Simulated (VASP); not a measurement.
Write the native input for VASP 6.6.1 that does the following.

* Task: single point
* Functional: r2SCAN
* Potentials or basis: VASP PAW PBE potentials, release 64 (O, Ba_sv, S)
* Cutoff: 660 eV
* k mesh: 4 × 4 × 2
* Occupations: gaussian, width 0.01 eV
* Spin: no spin polarisation
* Dipole correction: no
* Further INCAR settings: ALGO = Normal; EDIFF = 1e-06; NBANDS = 24

Crystal: Ba2SO.

```
CELL_PARAMETERS angstrom
4.29302 0.00000 0.00000
0.00000 4.29302 0.00000
0.00000 0.00000 6.07753
ATOMIC_POSITIONS crystal
O 0.00000 0.00000 0.00000
Ba 0.00000 0.00000 0.50000
Ba 0.50000 0.50000 0.00000
S 0.50000 0.50000 0.50000
```

These files were run (other wordings do the same):

POSCAR

```
Ba2SO
1.0
    4.2930151414      0.0000000000      0.0000000000
    0.0000000000      4.2930151414      0.0000000000
    0.0000000000      0.0000000000      6.0775336327
O Ba S
1 2 1
Direct
    0.0000000000      0.0000000000      0.0000000000
    0.0000000000      0.0000000000      0.5000000000
    0.5000000000      0.5000000000      0.0000000000
    0.5000000000      0.5000000000      0.5000000000
```

INCAR.step1

```
ALGO     = Normal         # electronic algorithm
EDIFF    = 1E-5           # SCF threshold, eV
ENCUT    = 660            # plane-wave cutoff, eV
GGA      = PE             # functional
GGA_COMPAT= False        
ISMEAR   = 0              # smearing method
LASPH    = True           # aspherical terms in the spheres
LCHARG   = False          # write CHGCAR
LREAL    = False          # projectors in reciprocal space
LWAVE    = True           # write WAVECAR
NBANDS   = 24             # bands
NELM     = 120            # most SCF steps
PREC     = Accurate       # precision mode
SIGMA    = 0.01           # smearing width, eV
```

INCAR.step2

```
ALGO     = Normal         # electronic algorithm
EDIFF    = 1E-6           # SCF threshold, eV
ENCUT    = 660            # plane-wave cutoff, eV
GGA_COMPAT= False        
ISIF     = 2              # what is computed and relaxed
ISMEAR   = 0              # smearing method
ISTART   = 1            
LASPH    = True           # aspherical terms in the spheres
LCHARG   = False          # write CHGCAR
LMIXTAU  = True         
LREAL    = False          # projectors in reciprocal space
LWAVE    = False          # write WAVECAR
METAGGA  = R2SCAN         # meta-GGA
NBANDS   = 24             # bands
NELM     = 120            # most SCF steps
PREC     = Accurate       # precision mode
SIGMA    = 0.01           # smearing width, eV
```

KPOINTS

```
k-points
0
Gamma
  4 4 2
```

Potentials or basis: VASP PAW PBE potentials, release 64 (O, Ba_sv, S).

Run with:

```console
$ cat potpaw_PBE.64/O/POTCAR potpaw_PBE.64/Ba_sv/POTCAR potpaw_PBE.64/S/POTCAR > POTCAR
$ cp INCAR.step1 INCAR
$ mpirun -np 1 vasp_std > vasp.out
$ cp INCAR.step2 INCAR
$ mpirun -np 1 vasp_std > vasp.out
```

Results of the run:

```json
{
  "Pressure": "1.1 GPa",
  "Band gap on the k mesh": "1.89 eV"
}
```

Caveat: the k points lie up to 0.52 Å⁻¹ apart; the PAW data sets were made with another functional, which shifts forces and pressure a little; spin-orbit coupling is left out, which moves the levels of the heavy elements.

Run time: 2.7 min on 1 thread of Intel Xeon 8481C, on a shared host, peak memory 0.3 GiB.
